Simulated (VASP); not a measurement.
# Sr (I4/mmm) in VASP: relaxation of cell and atoms with PBEsol

Aim: the relaxation of cell and atoms of Sr with PBEsol.

All numbers are computed with VASP 6.6.1; they aren't measurements. Logs are shortened: lines on timing, memory, paths and dates and some standing lists are left out, and cuts for length are marked.

### Step 1. The cell of the first run

Symmetry: I4/mmm, No. 139, tetragonal system. Conventional cell: a = 5.243 Å, b = 5.243 Å, c = 4.871 Å, α = 90.00°, β = 90.00°, γ = 90.00°. Sr (site symmetry 4/mmm) has 14 Sr at 4.44 to 5.24 Å within 5.8 Å.

### Step 2. Relaxation of cell and atoms, PBEsol

INCAR

```
SYSTEM = Sr
PREC     = Accurate       ! precision mode
ENCUT    = 600            ! plane-wave cutoff, eV
EDIFF    = 1E-7           ! SCF threshold, eV
ISMEAR   = 0              ! smearing method
SIGMA    = 0.1            ! smearing width, eV
LREAL    = .False.        ! projectors in reciprocal space
LASPH    = .True.         ! aspherical terms in the spheres
NELM     = 60             ! most SCF steps
ALGO     = Fast           ! electronic algorithm
ISIF     = 3              ! what is computed and relaxed
LWAVE    = .False.        ! write WAVECAR
LCHARG   = .False.        ! write CHGCAR
GGA      = PS             ! functional
IBRION   = 2              ! ionic algorithm
NSW      = 80             ! ionic steps
EDIFFG   = -0.01          ! ionic threshold
```

KPOINTS

```
Automatic mesh
0
Gamma
  12 12 12
  0 0 0
```

POSCAR

```
Sr
1.0
   -2.6216158762      2.6216158762      2.4355256760
    2.6216158762     -2.6216158762      2.4355256760
    2.6216158762      2.6216158762     -2.4355256760
Sr
1
Direct
    0.0000000000      0.0000000000      0.0000000000
```

Potentials or basis: VASP PAW PBE potentials, release 64 (Sr_sv).

Run with:

```sh
cat potpaw_PBE.64/Sr_sv/POTCAR > POTCAR
mpirun -np 1 vasp_std > vasp.out
```

OUTCAR:

```text
SYSTEM = Sr
   PREC = Accurate
   ENCUT = 600
   EDIFF = 1E-7
   ISMEAR = 0
   LREAL = .False.
   LASPH = .True.
   NELM = 60
   ISIF = 3
   GGA = PS
   IBRION = 2
   NSW = 80
   EDIFFG = -0.01

 ion  position               nearest neighbor table
   1  0.000  0.000  0.000-

  LATTYP: Found a body centered tetragonal cell.
 ALAT       =     5.2432317524
 C/A-ratio  =     0.9290169846

  Lattice vectors:

 A1 = (  -2.6216158762,   2.6216158762,   2.4355256760)
 A2 = (   2.6216158762,  -2.6216158762,   2.4355256760)
 A3 = (   2.6216158762,   2.6216158762,  -2.4355256760)

Analysis of symmetry for initial positions (statically):
=====================================================================
 Subroutine PRICEL returns:
 Original cell was already a primitive cell.

 Routine SETGRP: Setting up the symmetry group for a
 body centered tetragonal supercell.

 Subroutine GETGRP returns: Found 16 space group operations
 (whereof 16 operations were pure point group operations)
 out of a pool of 16 trial point group operations.

The static configuration has the point symmetry D_4h.

Analysis of symmetry for dynamics (positions and initial velocities):
=====================================================================
 Subroutine PRICEL returns:
 Original cell was already a primitive cell.

 Routine SETGRP: Setting up the symmetry group for a
 body centered tetragonal supercell.

 Subroutine GETGRP returns: Found 16 space group operations
 (whereof 16 operations were pure point group operations)
 out of a pool of 16 trial point group operations.

The dynamic configuration has the point symmetry D_4h.

 Subroutine INISYM returns: Found 16 space group operations
 (whereof 16 operations are pure point group operations),
 and found     1 'primitive' translations

----------------------------------------------------------------------------------------

                                     Primitive cell

  volume of cell :      66.9562

  direct lattice vectors                    reciprocal lattice vectors
    -2.621615876  2.621615876  2.435525676     0.000000000  0.190722067  0.205294489
     2.621615876 -2.621615876  2.435525676     0.190722067  0.000000000  0.205294489
     2.621615876  2.621615876 -2.435525676     0.190722067  0.190722067  0.000000000

  length of vectors
     4.435935631  4.435935631  4.435935631     0.280215514  0.280215514  0.269721734

  position of ions in fractional coordinates (direct lattice)
     0.000000000  0.000000000  0.000000000

  ion indices of the primitive-cell ions
   primitive index   ion index
                 1           1

----------------------------------------------------------------------------------------

 KPOINTS: Automatic mesh

Automatic generation of k-mesh.
 Grid dimensions read from file:
 generate k-points for:   12   12   12

 Generating k-lattice:

  Cartesian coordinates                     Fractional coordinates (reciprocal lattice)
     0.000000000  0.015893506  0.017107874     0.083333333  0.000000000  0.000000000
     0.015893506  0.000000000  0.017107874     0.000000000  0.083333333  0.000000000
     0.015893506  0.015893506  0.000000000     0.000000000  0.000000000  0.083333333

  Length of vectors
     0.023351293  0.023351293  0.022476811

  Shift w.r.t. Gamma in fractional coordinates (k-lattice)
     0.000000000  0.000000000  0.000000000

 Subroutine IBZKPT returns following result:
 ===========================================

 Found    163 irreducible k-points:

 Following reciprocal coordinates:
            Coordinates               Weight
  0.000000  0.000000  0.000000      1.000000
  0.083333  0.000000 -0.000000      8.000000
  0.166667 -0.000000  0.000000      8.000000
  0.250000  0.000000 -0.000000      8.000000
  0.333333  0.000000 -0.000000      8.000000
  0.416667  0.000000  0.000000      8.000000
[... 16 lines left out ...]
  0.500000  0.166667  0.000000     16.000000
 -0.416667  0.166667 -0.000000     16.000000
 [... further k-points ...]
   k-points           NKPTS =    163   k-points in BZ     NKDIM =    163   number of bands    NBANDS=      9
   number of dos      NEDOS =    301   number of ions     NIONS =      1
   total plane-waves  NPLWV =  46656
   dimension x,y,z NGX =    36 NGY =   36 NGZ =   36
   dimension x,y,z NGXF=    72 NGYF=   72 NGZF=   72
   ions per type =               1
   NGX,Y,Z   is equivalent  to a cutoff of  13.49, 13.49, 13.49 a.u.
   NGXF,Y,Z  is equivalent  to a cutoff of  26.98, 26.98, 26.98 a.u.
 SYSTEM =  Sr
   PREC   = accura    normal or accurate (medium, high low for compatibility)
   ISTART =      0    job   : 0-new  1-cont  2-samecut
   ICHARG =      2    charge: 1-file 2-atom 10-const
   ISPIN  =      1    spin polarized calculation?
   LNONCOLLINEAR =      F non collinear calculations
   LSORBIT =      F    spin-orbit coupling
   LASPH  =      T    aspherical Exc in radial PAW
   ENCUT  =  600.0 eV  44.10 Ry    6.64 a.u.   8.86  8.86  8.86*2*pi/ulx,y,z
   NELM   =     60;   NELMIN=  2; NELMDL= -5     # of ELM steps
   EDIFF  = 0.1E-06   stopping-criterion for ELM
   LREAL  =      F    real-space projection
   EDIFFG = -.1E-01   stopping-criterion for IOM
   NSW    =     80    number of steps for IOM
   IBRION =      2    ionic relax: 0-MD 1-quasi-New 2-CG
   NFREE  =      1    steps in history (QN), initial steepest desc. (CG)
   ISIF   =      3    stress and relaxation
   ISYM   =      2    0-nonsym 1-usesym 2-fastsym
   POTIM  = 0.5000    time-step for ionic-motion
   TEBEG  =    0.0;   TEEND  =   0.0 temperature during run
   PSTRESS=    0.0 pullay stress
   NELECT =      10.0000    total number of electrons
   NUPDOWN=      -1.0000    fix difference up-down
   EMIN   =  10.00;   EMAX   =-10.00  energy-range for DOS
   EFERMI =   0.00;   METHOD = LEGACY
   ISMEAR =     0;   SIGMA  =   0.10  broadening in eV -4-tet -1-fermi 0-gaus
   EFERMI_NEDOS =   21; number of points for ismear=-14 and -15
   IALGO  =     68    algorithm
   IMIX   =      4    mixing-type and parameters
     AMIX     =   0.40;   BMIX     =  1.00
     AMIX_MAG =   1.60;   BMIX_MAG =  1.00
  volume/ion in A,a.u.               =      66.96       451.84
  Fermi-wavevector in a.u.,A,eV,Ry     =   0.868583  1.641383 10.264726  0.754436
  Thomas-Fermi vector in A             =   1.987282
   LORBIT       =      0    0 simple, 1 ext, 2 COOP (PROOUT), +10 PAW based schemes
   GGA     = PS    functional components
   LHFCALC =     F    Hartree Fock is set to
   AEXX    =    0.0000 exact exchange contribution
   IVDW    =     0    specifies the selected vdW correction
   LEPSILON=     F    determine dielectric tensor
   LRPA    =     F    only Hartree local field effects (RPA)
 conjugate gradient relaxation of ions
 non-spin polarized calculation
 RMM-DIIS sequential band-by-band and
 Gauss-broadening in eV      SIGMA  =   0.10
  energy-cutoff  :      600.00
  volume of cell :       66.96
 maximum number of plane-waves:      2274
   NGX = 17   NGY = 17   NGZ = 17

--------------------------------------- Ionic step        1  -------------------------------------------

 number of electron      10.0000000 magnetization

 Free energy of the ion-electron system (eV)
  ---------------------------------------------------
  ext. energy  EPLUGINS =         0.00000000
  ---------------------------------------------------
  free energy    TOTEN  =        -1.71260751 eV

  energy without entropy =       -1.70410814  energy(sigma->0) =       -1.70835783

------------------------ aborting loop because EDIFF is reached ----------------------------------------

  FORCE on cell =-STRESS in cart. coord.  units (eV):
  Direction    XX          YY          ZZ          XY          YZ          ZX
  --------------------------------------------------------------------------------------
  -------------------------------------------------------------------------------------
  Total       -0.8616115     -0.8616115     -0.8623640      0.0000000     -0.0000000     -0.0000000
  in kB      -20.6172733    -20.6172733    -20.6352818      0.0000000     -0.0000000     -0.0000000
  external PRESSURE =     -20.6232761 kB  Pullay stress =       0.0000000 kB
[... 86 lines left out ...]
  FREE ENERGIE OF THE ION-ELECTRON SYSTEM (eV)
  ---------------------------------------------------
  free  energy   TOTEN  =        -1.8347074253 eV

  energy  without entropy=       -1.8280203976  energy(sigma->0) =       -1.83136391

[... ionic steps 4 to 9 ...]

--------------------------------------- Ionic step       10  -------------------------------------------

 number of electron      10.0000000 magnetization

------------------------ aborting loop because EDIFF is reached ----------------------------------------

  FORCE on cell =-STRESS in cart. coord.  units (eV):
  Direction    XX          YY          ZZ          XY          YZ          ZX
  --------------------------------------------------------------------------------------
  -------------------------------------------------------------------------------------
  Total        0.0240662      0.0240662      0.0285031      0.0000000      0.0000000      0.0000000
  in kB        0.7610915      0.7610915      0.9014081      0.0000000      0.0000000      0.0000000
  external PRESSURE =       0.8078637 kB  Pullay stress =       0.0000000 kB
[... 55 lines left out ...]
  energy  without entropy=       -1.8344628572  energy(sigma->0) =       -1.83716036

--------------------------------------- Ionic step       12  -------------------------------------------

 number of electron      10.0000000 magnetization

 Free energy of the ion-electron system (eV)
  ---------------------------------------------------
  ext. energy  EPLUGINS =         0.00000000
  ---------------------------------------------------
  free energy    TOTEN  =        -1.83989339 eV

  energy without entropy =       -1.83453930  energy(sigma->0) =       -1.83721634

 E-fermi :   1.7515     XC(G=0):  -7.6680

 val. band max:        1.7174753434   @ k =   0.3333   0.3333   0.0833
 cond. band min:       1.7569349171   @ k =  -0.4167  -0.4167   0.2500
 fundamental gap:      0.0394595737
 Fermi energy:         1.7515069287

 k-point     1 :       0.0000    0.0000    0.0000
  band No.  band energies     occupation
      1     -34.6278      2.00000
      2     -16.5112      2.00000
      3     -16.5112      2.00000
      4     -16.5112      2.00000
      5      -2.0107      2.00000
      6       4.1996      0.00000
      7       4.2099      0.00000
      8       4.2099      0.00000
      9       5.6332      0.00000
[... 265 lines left out ...]
 k-point    24 :      -0.4167    0.1667   -0.0000
  band No.  band energies     occupation
      1     -34.6092      2.00000
      2     -16.7111      2.00000
      3     -16.5882      2.00000
      4     -16.5306      2.00000
      5       0.0555      2.00000
      6       2.6061      0.00000
      7       3.0394      0.00000
      8       5.2875      0.00000
      9       6.0431      0.00000

 [... further k-points ...]

------------------------ aborting loop because EDIFF is reached ----------------------------------------

  FORCE on cell =-STRESS in cart. coord.  units (eV):
  Direction    XX          YY          ZZ          XY          YZ          ZX
  --------------------------------------------------------------------------------------
  -------------------------------------------------------------------------------------
  Total       -0.0011662     -0.0011662      0.0006992      0.0000000      0.0000000     -0.0000000
  in kB       -0.0366484     -0.0366484      0.0219710      0.0000000      0.0000000     -0.0000000
  external PRESSURE =      -0.0171086 kB  Pullay stress =       0.0000000 kB
[... 16 lines left out ...]
  FREE ENERGIE OF THE ION-ELECTRON SYSTEM (eV)
  ---------------------------------------------------
  free  energy   TOTEN  =        -1.8398933878 eV

  energy  without entropy=       -1.8345393007  energy(sigma->0) =       -1.83721634

 reached required accuracy - stopping structural energy minimisation
```

Run time: 42 min. Hardware: 1 thread of AMD EPYC 7R43 (Zen 3), shared host; peak memory 0.29 GiB.

What came out:

```
Free energy                           : -1.8399 eV
Relaxed volume                        : 50.98 Å³/atom
Relaxed cell                          : a = 4.046 Å, b = 4.046 Å, c = 4.046 Å, α = 109.43°, β = 109.43°, γ = 109.56°
Space group after relaxing (to 0.1 Å) : Im-3m (No. 229)
Energy gained by relaxing             : 127.3 meV/atom
Ionic steps                           : 12
Pressure after relaxing               : 0.0 GPa
Band gap on the k mesh                : zero (bands 5 and 6 overlap by 0.60 eV)
```

The path:
| step | energy change (eV) | largest force (eV/Å) | pressure (GPa) | volume (Å³) |
| --- | --- | --- | --- | --- |
| 1 | 0.0000 | 0.0000 | -2.06 | 66.96 |
| 2 | -0.0871 | 0.0000 | -1.35 | 58.95 |
| 3 | -0.1221 | 0.0000 | -0.35 | 52.69 |
| 4 | -0.1238 | 0.0000 | 0.06 | 50.87 |
| 5 | -0.1239 | 0.0000 | -0.01 | 51.17 |
| 6 | -0.1247 | 0.0000 | -0.01 | 51.11 |
| 7 | -0.1264 | 0.0000 | 0.02 | 50.94 |
| 8 | -0.1270 | 0.0000 | 0.12 | 50.52 |
| 9 | -0.1272 | 0.0000 | 0.09 | 50.64 |
| 10 | -0.1272 | 0.0000 | 0.08 | 50.66 |
| 11 | -0.1273 | 0.0000 | -0.05 | 51.20 |
| 12 | -0.1273 | 0.0000 | 0.00 | 50.98 |

Final structure:
```xyz
1
Lattice="-2.3372 2.3372 2.3334 2.3372 -2.3372 2.3334 2.3372 2.3372 -2.3334" Properties=species:S:1:pos:R:3 pbc="T T T"
Sr    0.0000    0.0000    0.0000
```

Caveat: the volume moved by over 15 % at a fixed basis, so the end points are rough; the PAW data sets were made with another functional, which shifts forces and pressure a little.

The gap in the log of VASP goes by the Fermi energy; the results here count the filled bands.